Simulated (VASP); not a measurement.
Set up this calculation in VASP 6.6.1, as the native input.

| Property | Result |
| --- | --- |
| Task | single point |
| Functional | PBEsol |
| Potentials or basis | VASP PAW PBE potentials, release 64 (Zn, Sn_d, P) |
| Cutoff | 500 eV |
| k mesh | 8 × 8 × 8 |
| Occupations | gaussian, width 0.05 eV |
| Spin | no spin polarisation |
| Dipole correction | no |
| Further INCAR settings | ALGO = Normal; EDIFF = 1e-06; NBANDS = 46 |

The structure of ZnSnP2 lies in POSCAR:

```
ZnSnP2
1.0
   -2.8105826831      2.8105826831      5.6407460960
    2.8105826831     -2.8105826831      5.6407460960
    2.8105826831      2.8105826831     -5.6407460960
Zn Sn P
2 2 4
Direct
    0.7500000000      0.2500000000      0.5000000000
    0.0000000000      0.0000000000      0.0000000000
    0.2500000000      0.7500000000      0.5000000000
    0.5000000000      0.5000000000      0.0000000000
    0.3750000000      0.3504879709      0.4754879709
    0.6495120291      0.1250000000      0.0245120291
    0.1004879709      0.6250000000      0.9754879709
    0.8750000000      0.8995120291      0.5245120291
```

One way to write it, as run:

INCAR

```
SYSTEM = ZnSnP2
ALGO = Normal
EDIFF = 1E-6
ENCUT = 500
GGA = PS
GGA_COMPAT = .FALSE.
ISIF = 2
ISMEAR = 0
LASPH = .TRUE.
LCHARG = .TRUE.
LELF = .TRUE.
LREAL = .FALSE.
LVHAR = .TRUE.
LWAVE = .FALSE.
NBANDS = 46
NELM = 120
PREC = Accurate
SIGMA = 0.05
```

KPOINTS

```
k-points
0
G
  8 8 8
  0 0 0
```

Potentials or basis: VASP PAW PBE potentials, release 64 (Zn, Sn_d, P).

Launch:

```sh
$ cat potpaw_PBE.64/Zn/POTCAR potpaw_PBE.64/Sn_d/POTCAR potpaw_PBE.64/P/POTCAR > POTCAR
$ mpirun -np 1 vasp_std > vasp.out
```

Results of the run:

```json
{
  "Pressure": "0.1 GPa",
  "Largest force": "0.026 eV/Å",
  "Band gap on the k mesh": "0.81 eV"
}
```

Caveat: the PAW data sets were made with another functional, which shifts forces and pressure a little; spin-orbit coupling is left out, which moves the levels of the heavy elements.

Run time: 13 min on 1 thread of Oxide Virtual Turin-like Processor, on a shared host, peak memory 0.56 GiB.
